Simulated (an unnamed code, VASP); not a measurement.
**One calculation of YHf2O2, two programs**

```
CELL_PARAMETERS angstrom
-1.82438 1.82438 5.86693
1.82438 -1.82438 5.86693
1.82438 1.82438 -5.86693
ATOMIC_POSITIONS crystal
Y 0.00000 0.00000 0.00000
Hf 0.75000 0.25000 0.50000
Hf 0.25000 0.75000 0.50000
O 0.35476 0.35476 0.00000
O 0.64524 0.64524 0.00000
```

Change from the starting cell: species swapped into the BaAs2Rh2 type (I4/mmm, No. 139).

Alike in both runs: task relaxation of cell and atoms; functional PBE; k mesh 6 × 6 × 6; occupations gaussian, width 0.1 eV; no spin polarisation.

```csv
,VASP,unnamed code
version,VASP 6.6.1,unnamed code
potentials or method,"VASP PAW PBE potentials, release 64 (Y_sv, Hf_pv, O), cutoff 600 eV","scalar-relativistic, plane waves, PAW"
valence electrons in the cell,43,75
```

|  | VASP | unnamed code | unnamed code less VASP |
| --- | --- | --- | --- |
| gap on the k mesh at the Fermi level, each at its own relaxed structure (eV) | none | none | - |
| relaxed volume (Å³/atom) | 19.84 | 20.24 | +0.400 |
| relaxed length of the cell vector where the two differ most in proportion (Å) | 6.213 | 6.422 | +0.2091 |

A gap of «none» marks a metal or a gap that the smearing closes. VASP's potentials hold 43 valence electrons a cell and the unnamed code's 75, so a difference there can come from the potentials and not from the codes.

The k mesh is coarse, so the values compare programs but aren't converged. Neither program's run includes spin-orbit coupling. Noted on VASP's run: the volume moved by over 15 %.

How long it took:

- unnamed code: 161 s of wall time on 1 thread of an Intel Xeon Platinum 8259CL (Skylake/Cascade Lake), started by `dft run input.yaml --threads 1 --pin off --max-ram 2560MiB --backend cpu --events-out ev --progress --plain --runs-dir out`.

Each run was timed once on a shared host, so it is rough. The unnamed code's time covers its whole relaxation, of 23 steps. The unnamed code was a development build. These times show the scale of the cost.
